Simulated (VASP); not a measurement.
The system is TeAs2.

```xyz
6
Lattice="-3.5565 3.5565 2.9405 3.5565 -3.5565 2.9405 3.5565 3.5565 -2.9405" Properties=species:S:1:pos:R:3 pbc="T T T"
Te    0.0000    3.5565    1.4703
Te    0.0000    0.0000    0.0000
As    1.7782    0.0000    2.2054
As    1.7782    3.5565   -0.7351
As    3.5565    1.7782    0.7351
As    0.0000    1.7782    3.6756
```

| Property | Result |
| --- | --- |
| Program | VASP 6.6.1 |
| Task | relaxation of cell and atoms |
| Functional | r2SCAN |
| Potentials or basis | VASP PAW PBE potentials, release 64 (Te, As) |
| Cutoff | 600 eV |
| k mesh | 8 × 8 × 8 |
| Occupations | gaussian, width 0.1 eV |
| Spin | no spin polarisation |

At the start: pressure -1.8 GPa; volume 24.80 Å³/atom.

**Question.** How do energy, volume and symmetry change on relaxing?

**Answer.** Over 5 steps the energy falls by 5.9 meV/atom and the volume is 24.32 Å³/atom (-1.9 %); space group I4_1/amd (No. 141, to 0.1 Å) before and after.

Step by step:
```csv
step,energy change (eV),largest force (eV/Å),pressure (GPa),volume (Å³)
1,0.0000,0.0000,-1.80,148.77
2,-0.0241,0.0000,1.27,142.85
3,-0.0317,0.0000,0.21,144.74
4,-0.0340,0.0000,0.13,145.17
5,-0.0354,0.0000,-0.02,145.90
```

Final structure:
```yaml
crystal:
  lattice:
    - [-3.56526, 3.56526, 2.86963]
    - [3.56526, -3.56526, 2.86963]
    - [3.56526, 3.56526, -2.86963]
  atoms:
    - { symbol: Te, position: [0.75000, 0.25000, 0.50000] }
    - { symbol: Te, position: [0.00000, 0.00000, 0.00000] }
    - { symbol: As, position: [0.37500, 0.62500, 0.25000] }
    - { symbol: As, position: [0.37500, 0.12500, 0.75000] }
    - { symbol: As, position: [0.37500, 0.62500, 0.75000] }
    - { symbol: As, position: [0.87500, 0.62500, 0.25000] }
```

Caveat: the PAW data sets were made with another functional, which shifts forces and pressure a little.

The r2SCAN cell relaxation behind this (6 atoms in its input) took 30 min (wall time) on 4 MPI ranks of virtual AMD Turin. Command: `mpirun -np 4 vasp_std > vasp.out`. The host was shared with other jobs.
